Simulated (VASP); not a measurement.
# GaN (g.b) in VASP: single point with PBEsol+D4

Aim: the single point of GaN (g.b) with PBEsol+D4.

All numbers are computed with VASP 6.6.1; they aren't measurements. Logs are shortened: lines on timing, memory, paths and dates and some standing lists are left out, and cuts for length are marked.

## 1. The cell of the first run

The cell holds a slab with vacuum, 2 atoms: a = 3.184 Å, b = 3.184 Å, c = 21.400 Å, α = 90.00°, β = 90.00°, γ = 120.00°.

## 2. Single point, PBEsol+D4

File INCAR:

```
SYSTEM = GaN
PREC = Accurate ; ENCUT = 520
EDIFF = 1E-6 ; ISMEAR = 0
SIGMA = 0.04 ; LREAL = .FALSE.
LASPH = .TRUE. ; NELM = 120
ALGO = Normal ; ISIF = 2
LWAVE = .FALSE. ; LCHARG = .TRUE.
LDIPOL = .TRUE. ; IDIPOL = 3
DIPOL = 0.5 0.5 0.648 ; GGA = PS
IVDW = 13 ; LELF = .TRUE.
LVHAR = .TRUE. ; LVACPOTAV = .TRUE.
NBANDS = 16 ; GGA_COMPAT = .FALSE.
NELMDL = -8
```

File KPOINTS:

```
regular mesh
0
G
  12 12 1
  0 0 0
```

File POSCAR:

```
GaN
1.0
    3.1835515679      0.0000000000      0.0000000000
   -1.5917757840      2.7570365321      0.0000000000
    0.0000000000      0.0000000000     21.4000000000
Ga N
1 1
Direct
    0.3333333333      0.6666666667      0.6471060460
    0.0000000000      0.0000000000      0.6481178713
```

Potentials or basis: VASP PAW PBE potentials, release 64 (Ga_d, N).

On the command line:

```
> cat potpaw_PBE.64/Ga_d/POTCAR potpaw_PBE.64/N/POTCAR > POTCAR
> mpirun -np 1 vasp_std > vasp.out
```

OUTCAR:

```text
SYSTEM = GaN
   PREC = Accurate
   ENCUT = 520
   EDIFF = 1E-6
   ISMEAR = 0
   LREAL = .FALSE.
   LASPH = .TRUE.
   NELM = 120
   ISIF = 2
   GGA = PS
   IVDW = 13
   NELMDL = -8

 ion  position               nearest neighbor table
   1  0.333  0.667  0.647-   2 1.84   2 1.84   2 1.84
   2  0.000  0.000  0.648-   1 1.84   1 1.84   1 1.84

  LATTYP: Found a hexagonal cell.
 ALAT       =     3.1835515679
 C/A-ratio  =     6.7220522563

  Lattice vectors:

 A1 = (   3.1835515679,   0.0000000000,   0.0000000000)
 A2 = (  -1.5917757840,   2.7570365321,   0.0000000000)
 A3 = (   0.0000000000,   0.0000000000,  21.4000000000)

Analysis of symmetry for initial positions (statically):
=====================================================================
 Subroutine PRICEL returns:
 Original cell was already a primitive cell.

 Routine SETGRP: Setting up the symmetry group for a
 hexagonal supercell.

 Subroutine GETGRP returns: Found  6 space group operations
 (whereof  6 operations were pure point group operations)
 out of a pool of 24 trial point group operations.

The static configuration has the point symmetry C_3v.

Analysis of symmetry for dynamics (positions and initial velocities):
=====================================================================
 Subroutine PRICEL returns:
 Original cell was already a primitive cell.

 Routine SETGRP: Setting up the symmetry group for a
 hexagonal supercell.

 Subroutine GETGRP returns: Found  6 space group operations
 (whereof  6 operations were pure point group operations)
 out of a pool of 24 trial point group operations.

The dynamic configuration has the point symmetry C_3v.

 Subroutine INISYM returns: Found  6 space group operations
 (whereof  6 operations are pure point group operations),
 and found     1 'primitive' translations

----------------------------------------------------------------------------------------

                                     Primitive cell

  volume of cell :     187.8314

  direct lattice vectors                    reciprocal lattice vectors
     3.183551568  0.000000000  0.000000000     0.314114591  0.181354144  0.000000000
    -1.591775784  2.757036532  0.000000000     0.000000000  0.362708288  0.000000000
     0.000000000  0.000000000 21.400000000     0.000000000  0.000000000  0.046728972

  length of vectors
     3.183551568  3.183551568 21.400000000     0.362708288  0.362708288  0.046728972

  position of ions in fractional coordinates (direct lattice)
     0.333333333  0.666666667  0.647106046
     0.000000000  0.000000000  0.648117871

  ion indices of the primitive-cell ions
   primitive index   ion index
                 1           1
                 2           2

----------------------------------------------------------------------------------------

 KPOINTS: regular mesh

Automatic generation of k-mesh.
 Grid dimensions read from file:
 generate k-points for:   12   12    1

 Generating k-lattice:

  Cartesian coordinates                     Fractional coordinates (reciprocal lattice)
     0.026176216  0.015112845  0.000000000     0.083333333  0.000000000  0.000000000
     0.000000000  0.030225691  0.000000000     0.000000000  0.083333333  0.000000000
     0.000000000  0.000000000  0.046728972     0.000000000  0.000000000  1.000000000

  Length of vectors
     0.030225691  0.030225691  0.046728972

  Shift w.r.t. Gamma in fractional coordinates (k-lattice)
     0.000000000  0.000000000  0.000000000

 Subroutine IBZKPT returns following result:
 ===========================================

 Found     19 irreducible k-points:

 Following reciprocal coordinates:
            Coordinates               Weight
  0.000000  0.000000  0.000000      1.000000
  0.083333  0.000000  0.000000      6.000000
  0.166667 -0.000000  0.000000      6.000000
  0.250000  0.000000  0.000000      6.000000
  0.333333 -0.000000  0.000000      6.000000
  0.416667  0.000000  0.000000      6.000000
[... 11 lines left out ...]
  0.333333  0.250000  0.000000     12.000000
  0.333333  0.333333  0.000000      2.000000
   k-points           NKPTS =     19   k-points in BZ     NKDIM =     19   number of bands    NBANDS=     16
   number of dos      NEDOS =    301   number of ions     NIONS =      2
   total plane-waves  NPLWV =  92160
   dimension x,y,z NGX =    24 NGY =   24 NGZ =  160
   dimension x,y,z NGXF=    48 NGYF=   48 NGZF=  320
   ions per type =               1   1
   NGX,Y,Z   is equivalent  to a cutoff of  12.53, 12.53, 12.43 a.u.
   NGXF,Y,Z  is equivalent  to a cutoff of  25.07, 25.07, 24.86 a.u.
 SYSTEM =  GaN
   PREC   = accura    normal or accurate (medium, high low for compatibility)
   ISTART =      0    job   : 0-new  1-cont  2-samecut
   ICHARG =      2    charge: 1-file 2-atom 10-const
   ISPIN  =      1    spin polarized calculation?
   LNONCOLLINEAR =      F non collinear calculations
   LSORBIT =      F    spin-orbit coupling
   LASPH  =      T    aspherical Exc in radial PAW
   ENCUT  =  520.0 eV  38.22 Ry    6.18 a.u.   5.92  5.92 39.79*2*pi/ulx,y,z
   NELM   =    120;   NELMIN=  2; NELMDL= -8     # of ELM steps
   EDIFF  = 0.1E-05   stopping-criterion for ELM
   LREAL  =      F    real-space projection
[... 7 lines left out ...]
   TEBEG  =    0.0;   TEEND  =   0.0 temperature during run
   PSTRESS=    0.0 pullay stress
   NELECT =      18.0000    total number of electrons
   NUPDOWN=      -1.0000    fix difference up-down
   EMIN   =  10.00;   EMAX   =-10.00  energy-range for DOS
   EFERMI =   0.00;   METHOD = LEGACY
   ISMEAR =     0;   SIGMA  =   0.04  broadening in eV -4-tet -1-fermi 0-gaus
   EFERMI_NEDOS =   21; number of points for ismear=-14 and -15
   IALGO  =     38    algorithm
   IMIX   =      4    mixing-type and parameters
     AMIX     =   0.40;   BMIX     =  1.00
     AMIX_MAG =   1.60;   BMIX_MAG =  1.00
  volume/ion in A,a.u.               =      93.92       633.77
  Fermi-wavevector in a.u.,A,eV,Ry     =   0.749163  1.415713  7.636203  0.561245
  Thomas-Fermi vector in A             =   1.845619
   LORBIT       =      0    0 simple, 1 ext, 2 COOP (PROOUT), +10 PAW based schemes
   GGA     = PS    functional components
   LHFCALC =     F    Hartree Fock is set to
   AEXX    =    0.0000 exact exchange contribution
   IVDW    =    13    specifies the selected vdW correction
   LEPSILON=     F    determine dielectric tensor
   LRPA    =     F    only Hartree local field effects (RPA)
 non-spin polarized calculation
 Gauss-broadening in eV      SIGMA  =   0.04
  energy-cutoff  :      520.00
  volume of cell :      187.83
 maximum number of plane-waves:      5093
 NGX is ok and might be reduce to    24
   NGX = 11   NGY = 11   NGZ = 79

 dipolmoment           0.000000      0.000000     -0.000000 electrons x Angstroem

 number of electron      17.9999997 magnetization

 dipolmoment           0.000000      0.000000      0.006268 electrons x Angstroem

 Free energy of the ion-electron system (eV)
  ---------------------------------------------------
  ext. energy  EPLUGINS =         0.00000000
  ---------------------------------------------------
  free energy    TOTEN  =       -12.25426800 eV

  energy without entropy =      -12.25426800  energy(sigma->0) =      -12.25426800

 E-fermi :  -3.9556     XC(G=0):  -2.0815

 val. band max:       -4.1487259518   @ k =   0.3333   0.3333   0.0000
 cond. band min:      -1.8182684227   @ k =   0.0000   0.0000   0.0000
 fundamental gap:      2.3304575291
 Fermi energy:        -3.9555746597

 k-point     1 :       0.0000    0.0000    0.0000
  band No.  band energies     occupation
      1     -19.5034      2.00000
      2     -17.4663      2.00000
      3     -17.4663      2.00000
      4     -17.1772      2.00000
      5     -17.1772      2.00000
      6     -16.5158      2.00000
[... 8 lines left out ...]
     15       2.9886      0.00000
     16       3.3296      0.00000

 k-point     2 :       0.0833    0.0000    0.0000
  band No.  band energies     occupation
      1     -19.4464      2.00000
      2     -17.4690      2.00000
      3     -17.4451      2.00000
      4     -17.1867      2.00000
      5     -17.1786      2.00000
      6     -16.4803      2.00000
[... 8 lines left out ...]
     15       3.1455      0.00000
     16       3.3972      0.00000

 k-point     3 :       0.1667   -0.0000    0.0000
  band No.  band energies     occupation
      1     -19.2946      2.00000
      2     -17.4691      2.00000
      3     -17.3862      2.00000
      4     -17.2121      2.00000
      5     -17.1823      2.00000
      6     -16.3677      2.00000
[... 8 lines left out ...]
     15       3.5741      0.00000
     16       3.6024      0.00000

 k-point     4 :       0.2500    0.0000    0.0000
  band No.  band energies     occupation
      1     -19.1021      2.00000
      2     -17.4508      2.00000
      3     -17.3035      2.00000
      4     -17.2460      2.00000
      5     -17.1872      2.00000
      6     -16.1601      2.00000
[... 8 lines left out ...]
     15       3.9525      0.00000
     16       4.1190      0.00000

 k-point     5 :       0.3333   -0.0000    0.0000
  band No.  band energies     occupation
      1     -18.9368      2.00000
      2     -17.4112      2.00000
      3     -17.2789      2.00000
      4     -17.2189      2.00000
      5     -17.1912      2.00000
      6     -15.8469      2.00000
[... 8 lines left out ...]
     15       4.5971      0.00000
     16       4.6512      0.00000

 k-point     6 :       0.4167    0.0000    0.0000
  band No.  band energies     occupation
      1     -18.8384      2.00000
      2     -17.3710      2.00000
      3     -17.3022      2.00000
      4     -17.1971      2.00000
      5     -17.1520      2.00000
      6     -15.4985      2.00000
[... 8 lines left out ...]
     15       5.4122      0.00000
     16       5.5519      0.00000

 k-point     7 :       0.5000    0.0000    0.0000
  band No.  band energies     occupation
      1     -18.8077      2.00000
      2     -17.3547      2.00000
      3     -17.3105      2.00000
      4     -17.1981      2.00000
      5     -17.1282      2.00000
      6     -15.3292      2.00000
[... 8 lines left out ...]
     15       6.1446      0.00000
     16       6.2759      0.00000

 k-point     8 :       0.0833    0.0833    0.0000
  band No.  band energies     occupation
      1     -19.3419      2.00000
      2     -17.4723      2.00000
      3     -17.4033      2.00000
      4     -17.2037      2.00000
      5     -17.1815      2.00000
      6     -16.4060      2.00000
[... 8 lines left out ...]
     15       3.4506      0.00000
     16       3.5292      0.00000

 k-point     9 :       0.1667    0.0833    0.0000
  band No.  band energies     occupation
      1     -19.1693      2.00000
      2     -17.4674      2.00000
      3     -17.3295      2.00000
      4     -17.2323      2.00000
      5     -17.1868      2.00000
      6     -16.2436      2.00000
[... 8 lines left out ...]
     15       3.8023      0.00000
     16       4.0053      0.00000
[... 77 lines left out ...]
 k-point    14 :       0.2500    0.1667    0.0000
  band No.  band energies     occupation
      1     -18.8723      2.00000
      2     -17.4353      2.00000
      3     -17.2803      2.00000
      4     -17.2062      2.00000
      5     -17.1835      2.00000
      6     -15.6732      2.00000
[... 8 lines left out ...]
     15       4.7947      0.00000
     16       4.9743      0.00000

 k-point    15 :       0.3333    0.1667    0.0000
  band No.  band energies     occupation
      1     -18.7868      2.00000
      2     -17.4049      2.00000
      3     -17.2964      2.00000
      4     -17.2125      2.00000
      5     -17.1446      2.00000
      6     -15.3171      2.00000
[... 8 lines left out ...]
     15       5.6791      0.00000
     16       5.7708      0.00000

 k-point    16 :       0.4167    0.1667    0.0000
  band No.  band energies     occupation
      1     -18.7591      2.00000
      2     -17.3907      2.00000
      3     -17.3022      2.00000
      4     -17.2151      2.00000
      5     -17.1323      2.00000
      6     -15.1515      2.00000
[... 8 lines left out ...]
     15       6.5357      0.00000
     16       6.6220      0.00000

 k-point    17 :       0.2500    0.2500    0.0000
  band No.  band energies     occupation
      1     -18.7795      2.00000
      2     -17.4229      2.00000
      3     -17.2904      2.00000
      4     -17.2186      2.00000
      5     -17.1487      2.00000
      6     -15.3133      2.00000
[... 8 lines left out ...]
     15       5.5572      0.00000
     16       5.6645      0.00000

 k-point    18 :       0.3333    0.2500    0.0000
  band No.  band energies     occupation
      1     -18.7305      2.00000
      2     -17.4102      2.00000
      3     -17.2945      2.00000
      4     -17.2278      2.00000
      5     -17.1364      2.00000
      6     -15.0457      2.00000
[... 8 lines left out ...]
     15       6.4568      0.00000
     16       6.5541      0.00000

 k-point    19 :       0.3333    0.3333    0.0000
  band No.  band energies     occupation
      1     -18.7097      2.00000
      2     -17.4120      2.00000
      3     -17.2917      2.00000
      4     -17.2354      2.00000
      5     -17.1362      2.00000
      6     -14.9345      2.00000
[... 8 lines left out ...]
     15       7.2586      0.00000
     16       7.5932      0.00000

------------------------ aborting loop because EDIFF is reached ----------------------------------------

  DFT-D4 for vdW energy calculation

  Edisp (eV):   -0.15102

  FORCE on cell =-STRESS in cart. coord.  units (eV):
  Direction    XX          YY          ZZ          XY          YZ          ZX
  --------------------------------------------------------------------------------------
  -------------------------------------------------------------------------------------
  Total      -0.33010    -0.33010    -0.01638     0.00000    -0.00000     0.00000
  in kB      -2.81569    -2.81569    -0.13969     0.00000    -0.00000     0.00000
  external pressure =       -1.92 kB  Pullay stress =        0.00 kB

 VOLUME and BASIS-vectors are now :
 -----------------------------------------------------------------------------
  energy-cutoff  :      520.00
  volume of cell :      187.83
      direct lattice vectors                 reciprocal lattice vectors
     3.183551568  0.000000000  0.000000000     0.314114591  0.181354144  0.000000000
    -1.591775784  2.757036532  0.000000000     0.000000000  0.362708288  0.000000000
     0.000000000  0.000000000 21.400000000     0.000000000  0.000000000  0.046728972

 POSITION                                       TOTAL-FORCE (eV/Angst)
 -----------------------------------------------------------------------------------
     -0.00000      1.83802     13.84807         0.000000     -0.000000      0.083991
      0.00000      0.00000     13.86972        -0.000000      0.000000     -0.083991
 -----------------------------------------------------------------------------------
    total drift:                               -0.000005      0.000004      0.000406

  FREE ENERGIE OF THE ION-ELECTRON SYSTEM (eV)
  ---------------------------------------------------
  free  energy   TOTEN  =       -12.4052860352 eV

  energy  without entropy=      -12.4052860352  energy(sigma->0) =      -12.40528604

 vacuum level on the upper side and lower side of the slab         1.306         1.177
```

It took 93 s on 1 thread of Intel Xeon 6975P-C, shared host; peak memory 0.3 GiB.

Results:

```yaml
Free_energy: -12.4053 eV
Largest_force: 0.084 eV/Å
Band_gap_on_the_k_mesh: 2.33 eV, indirect (least direct gap 2.59 eV)
Dispersion_energy_per_atom: -0.076 eV
```

Forces on the atoms (eV/Å):
```
Ga   0.000  0.000  0.084
N    0.000  0.000 -0.084
```

Caveat: the PAW data sets were made with another functional, which shifts forces and pressure a little.
